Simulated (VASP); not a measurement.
## SiB5C: relaxation of cell and atoms with PBE

The system is SiB5C.

```
Si B C
1.0
     3.87203    0.00000    0.00000
    -1.93601    3.35327    0.00000
     0.00000    0.00000    6.11315
Si B C
1 5 1
Direct
  0.00000 0.00000 0.00000
  0.33333 0.66667 0.00000
  0.66667 0.33333 0.00000
  0.50000 0.00000 0.50000
  0.00000 0.50000 0.50000
  0.50000 0.50000 0.50000
  0.00000 0.00000 0.50000
```

The cell was generated, and may not be a known phase.

- Program: VASP 6.6.1
- Task: relaxation of cell and atoms
- Functional: PBE
- Potentials or basis: VASP PAW PBE potentials, release 64 (Si, B, C)
- Cutoff: 600 eV
- k mesh: 5 × 5 × 3
- Occupations: gaussian, width 0.2 eV
- Spin: no spin polarisation
- Dipole correction: no
- Further INCAR settings: ALGO = Normal; EDIFF = 1e-07; IBRION = 2; EDIFFG = -0.08; NSW = 36; ISIF = 3

```
Relaxed volume                        : 9.39 Å³/atom
Relaxed cell                          : a = 3.476 Å, b = 3.476 Å, c = 6.281 Å, α = 90.00°, β = 90.00°, γ = 120.00°
Space group after relaxing (to 0.1 Å) : P6/mmm (No. 191)
Energy gained by relaxing             : 414.0 meV/atom
Ionic steps                           : 9
Pressure after relaxing               : -0.1 GPa
Band gap on the k mesh                : zero (an odd number of electrons rules out a gap without spin polarisation)
```

Stress tensor (GPa, compression positive):
```
-0.32  0.00  0.00
 0.00 -0.32  0.00
 0.00  0.00  0.35
```

Step by step:
| step | energy change (eV) | largest force (eV/Å) | pressure (GPa) | volume (Å³) |
| --- | --- | --- | --- | --- |
| 1 | 0.0000 | 0.0000 | -29.29 | 79.37 |
| 2 | -2.2141 | 0.0000 | 30.39 | 57.52 |
| 3 | -2.8686 | 0.0000 | 1.93 | 62.83 |
| 4 | -2.8688 | 0.0000 | 0.43 | 63.20 |
| 5 | -2.8819 | 0.0000 | 0.72 | 63.69 |
| 6 | -2.8946 | 0.0000 | 1.45 | 64.75 |
| 7 | -2.8950 | 0.0000 | 1.60 | 64.95 |
| 8 | -2.8957 | 0.0000 | -1.56 | 66.41 |
| 9 | -2.8983 | 0.0000 | -0.10 | 65.71 |

Final structure:
```cif
data_structure
_symmetry_space_group_name_H-M 'P 1'
_symmetry_Int_Tables_number 1
_cell_length_a 3.4756
_cell_length_b 3.4756
_cell_length_c 6.2814
_cell_angle_alpha 90.000
_cell_angle_beta 90.000
_cell_angle_gamma 120.000
_cell_volume 65.71
loop_
_atom_site_label
_atom_site_type_symbol
_atom_site_fract_x
_atom_site_fract_y
_atom_site_fract_z
_atom_site_occupancy
Si1 Si 0.00000 0.00000 0.00000 1
B1 B 0.33333 0.66667 0.00000 1
B2 B 0.66667 0.33333 0.00000 1
B3 B 0.50000 0.00000 0.50000 1
B4 B 0.00000 0.50000 0.50000 1
B5 B 0.50000 0.50000 0.50000 1
C1 C 0.00000 0.00000 0.50000 1
```

Levels at points of the mesh, in eV from the Fermi level:
| k point | band 9 | band 10 | band 11 | band 12 | band 13 | band 14 |
| --- | --- | --- | --- | --- | --- | --- |
| (0.00, 0.00, 0.00) | -3.92 | -2.98 | -2.48 | -2.48 | 1.47 | 1.47 |

Wall time 120 s on 1 thread of Intel Xeon 8481C, with other jobs on the host, peak memory 0.22 GiB.

Caveat: the k points lie up to 0.42 Å⁻¹ apart in the final cell, too coarse for converged energies and pressures of a metal; the volume moved by over 15 % at a fixed basis, so the end points are rough; an odd number of electrons without spin polarisation forces a metal; a magnetic or distorted state may lie lower.
